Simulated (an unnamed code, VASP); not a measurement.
**Al in VASP and in the unnamed code**

```
CELL_PARAMETERS angstrom
2.52884 4.38008 0.00000
-5.05768 0.00000 0.00000
0.00000 0.00000 37.16678
ATOMIC_POSITIONS crystal
Al 0.33333 0.66667 0.65500
Al 0.66667 0.33333 0.65540
Al 0.00000 0.00000 0.64772
Al 0.67294 0.67410 0.71513
Al 0.00116 0.32706 0.71513
Al 0.32590 0.99884 0.71513
Al 0.99866 0.66370 0.77641
Al 0.33630 0.33495 0.77641
Al 0.66505 0.00134 0.77641
Al 0.33333 0.66667 0.83862
Al 0.66667 0.33333 0.83867
Al 0.00000 0.00000 0.83838
```

Alike in both runs: task single point; functional PBE; k mesh 9 × 9 × 1; occupations methfessel-paxton of order 1, width 0.1 eV; no spin polarisation.

|  | VASP | unnamed code |
| --- | --- | --- |
| version | VASP 6.6.1 | unnamed code |
| potentials or method | VASP PAW PBE potentials, release 64 (Al) | scalar-relativistic, plane waves, PAW |
| plane-wave cutoff (eV) | 400 | 420 |
| valence electrons in the cell | 36 | 36 |

|  | VASP | unnamed code | unnamed code less VASP |
| --- | --- | --- | --- |
| gap on the k mesh at the Fermi level (eV) | none | none | - |
| rms of the force components (eV/Å) | 0.099 | 0.099 | 0.0000 |

Atom by atom the forces differ by 0.001 eV/Å (rms over components). A gap of «none» marks a metal or a gap that the smearing closes.

Run times:

|  | VASP | unnamed code |
| --- | --- | --- |
| wall time | not given | 7.9 s |
| run on | 1 core | 8 threads |
| processor | Intel Xeon 8259CL | AMD EPYC 7R43 (Zen 3) |
| launch command | `mpirun -np 1 vasp_std > vasp.out` | `dft run input.yaml --threads 8 --pin off --max-ram 24576MiB --backend cpu --events-out ev --progress --plain --runs-dir out` |

Each run was timed once on a host shared with other jobs, which can slow it. A time includes anything else that the run computed. The unnamed code was a development build.
